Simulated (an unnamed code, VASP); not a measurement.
## One calculation of Ba, two programs

```xyz
1
Lattice="1.8963 -3.5405 0.0000 1.8963 3.5405 0.0000 0.0000 0.0000 5.8710" Properties=species:S:1:pos:R:3 pbc="T T T"
Ba    0.0000    0.0000    0.0000
```

Change from the starting cell: strain -0.030 along x and y, +0.030 along z, atoms carried along.

Alike in both runs: task single point; functional r2SCAN; k mesh 14 × 14 × 8; occupations gaussian, width 0.15 eV; no spin polarisation.

|  | VASP | unnamed code |
| --- | --- | --- |
| version | VASP 6.6.1 | unnamed code |
| potentials or method | VASP PAW PBE potentials, release 64 (Ba_sv) | scalar-relativistic, plane waves, PAW |
| plane-wave cutoff (eV) | 520 | 500 |
| valence electrons in the cell | 10 | 10 |

The unnamed code gave:

* gap on the k mesh at the Fermi level (eV): none
* pressure (GPa): 1.1
* traceless stress, the component that is largest in VASP (GPa): -3.53

Question: Estimate VASP's values.

Answer: gap on the k mesh at the Fermi level (eV): none; pressure (GPa): 1.2; traceless stress, the component that is largest in VASP (GPa): -3.63.

VASP's potentials were made for PBE, not for r2SCAN. A gap of «none» marks a metal or a gap that the smearing closes.

Neither program's run includes spin-orbit coupling.

Time and hardware:

- unnamed code: 44 s of wall time on 1 thread of an Arm Neoverse V1, started by `dft run input.yaml --threads 1 --pin off --max-ram 2560MiB --backend cpu --events-out ev --progress --plain --runs-dir out`.

Each run was timed once on a shared host, so it is rough. A time includes anything else that the run computed. The unnamed code was a development build. These times show the scale of the cost.
